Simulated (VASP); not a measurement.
A run of VASP 6.6.1 is set up as follows.

The input POSCAR:

```
GaN
1.0
    2.9672035378      0.0000000000      0.0000000000
   -1.4836017689      2.5696736419      0.0000000000
    0.0000000000      0.0000000000      5.0329255193
Ga N
2 2
Direct
    0.0000000000      0.0000000000      0.0000000000
    0.0000000000      0.0000000000      0.5000000000
    0.3333333333      0.6666666667      0.2500000000
    0.6666666667      0.3333333333      0.7500000000
```

Contents of INCAR.step1:

```
ALGO = Normal ; EDIFF = 1E-5
ENCUT = 500 ; GGA = PE
ISIF = 2 ; ISMEAR = 0
LASPH = T ; LCHARG = F
LREAL = F ; LWAVE = T
NELM = 80 ; PREC = Accurate
SIGMA = 0.02
```

File INCAR.step2:

```
ALGO = Normal ; EDIFF = 1E-8
ENCUT = 500 ; GGA = PE
HFSCREEN = 0.2 ; ISMEAR = 0
ISTART = 1 ; LASPH = T
LCHARG = F ; LHFCALC = T
LREAL = F ; LWAVE = T
NELM = 80 ; PREC = Accurate
PRECFOCK = Normal ; SIGMA = 0.01
```

INCAR.step3

```
ALGO = Exact ; EDIFF = 1E-8
ENCUT = 500 ; GGA = PE
HFSCREEN = 0.2 ; ISMEAR = 0
ISTART = 1 ; LASPH = T
LCHARG = F ; LHFCALC = T
LOPTICS = T ; LREAL = F
LWAVE = T ; NBANDS = 69
NELM = 1 ; PREC = Accurate
PRECFOCK = Normal ; SIGMA = 0.01
```

Contents of INCAR.step4:

```
ALGO = EVGW0 ; EDIFF = 1E-8
ENCUT = 500 ; ENCUTGW = 150.0
GGA = PE ; HFSCREEN = 0.2
ISMEAR = 0 ; ISTART = 1
LASPH = T ; LCHARG = F
LHFCALC = T ; LREAL = F
LWAVE = F ; NBANDS = 69
NBANDSGW = 26 ; NELMGW = 1
NOMEGA = 48 ; PREC = Accurate
PRECFOCK = Fast ; SIGMA = 0.01
```

KPOINTS

```
k-points
0
Gamma
  6 6 2
```

Potentials or basis: VASP PAW PBE potentials, release 64 (Ga_d_GW, N_GW).

The run is started by

```sh
$ cat potpaw_PBE.64/Ga_d_GW/POTCAR potpaw_PBE.64/N_GW/POTCAR > POTCAR
$ cp INCAR.step1 INCAR
$ mpirun -np 1 vasp_std > vasp.out
$ cp INCAR.step2 INCAR
$ mpirun -np 1 vasp_std > vasp.out
$ cp INCAR.step3 INCAR
$ mpirun -np 1 vasp_std > vasp.out
$ cp INCAR.step4 INCAR
$ mpirun -np 1 vasp_std > vasp.out
```

Question: Predict the quasiparticle gap.

Answer: 2.83 eV.

Question: What does it give for the least direct quasiparticle gap?

Answer: 3.36 eV.

Question: What does it give for the band gap of the starting levels on the mesh?

Answer: 2.70 eV.

Caveat: the k points lie up to 0.62 Å⁻¹ apart; bands, screening cutoff and mesh are small and nothing is extrapolated, so the quasiparticle values aren't converged.

Cost: the VASP run behind this (4 atoms in its input) took 3.6 h of wall time on one MPI rank of Intel Xeon Platinum 8259CL (Skylake/Cascade Lake). The host was shared with other jobs.
